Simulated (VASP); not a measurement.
## HfN: relaxation of the atoms with PBE

System: HfN, a slab with vacuum.

```
Hf N
1.0
     3.21598    0.00000    0.00000
     0.00000    3.21598    0.00000
     0.00000    0.00000   20.54810
Hf N
3 3
Cartesian
  0.8040 0.8040 8.0000
  2.4120 2.4120 10.2741
  0.8040 0.8040 12.5481
  2.4120 2.4120 8.0000
  0.8040 0.8040 10.2741
  2.4120 2.4120 12.5481
```

| Quantity | Value |
| --- | --- |
| Program | VASP 6.6.1 |
| Task | relaxation of the atoms |
| Functional | PBE |
| Potentials or basis | VASP PAW PBE potentials, release 64 (Hf_pv, N) |
| Cutoff | 520 eV |
| k mesh | 11 × 11 × 1 |
| Occupations | fermi-dirac, width 0.08 eV |
| Spin | no spin polarisation |
| Dipole correction | yes |
| Further INCAR settings | ALGO = Normal; EDIFF = 1e-07; IBRION = 2; EDIFFG = -0.01; NSW = 60 |

```yaml
Energy_gained_by_relaxing: 49.9 meV/atom
Ionic_steps: 7
Largest_force_after_relaxing: 0.009 eV/Å
Band_gap_on_the_k_mesh: zero (an odd number of electrons rules out a gap without spin polarisation)
```

Forces in eV/Å, atoms in the order of the input:
```
Hf   0.000  0.000 -0.004
Hf   0.000  0.000  0.000
Hf   0.000  0.000  0.004
N    0.000  0.000 -0.009
N    0.000  0.000  0.000
N    0.000  0.000  0.009
```

The path:
```tsv
step	energy change (eV)	largest force (eV/Å)	pressure (GPa)
1	0.0000	1.4372	-4.41
2	-0.2115	0.8878	-3.82
3	-0.2978	0.1735	-2.91
4	-0.2993	0.0454	-3.07
5	-0.2996	0.0194	-3.03
6	-0.2994	0.0561	-2.99
7	-0.2996	0.0093	-3.05
```

Final structure:
```
Hf N
1.0
     3.21598    0.00000    0.00000
     0.00000    3.21598    0.00000
     0.00000    0.00000   20.54810
Hf N
3 3
Direct
  0.25000 0.25000 0.39616
  0.75000 0.75000 0.50000
  0.25000 0.25000 0.60384
  0.75000 0.75000 0.38546
  0.25000 0.25000 0.50000
  0.75000 0.75000 0.61454
```

Levels at points of the mesh, in eV from the Fermi level:
```csv
k point,band 19,band 20,band 21,band 22,band 23,band 24,band 25,band 26,band 27
"(0.00, 0.00, 0.00)",-2.81,-2.81,-2.60,-2.60,-2.04,-0.53,-0.04,0.25,0.25
```

It took 24 min on 1 thread of Oxide Virtual Turin-like Processor (shared host), peak memory 0.32 GiB.

Caveat: spin-orbit coupling is left out, which moves the levels of the heavy elements.
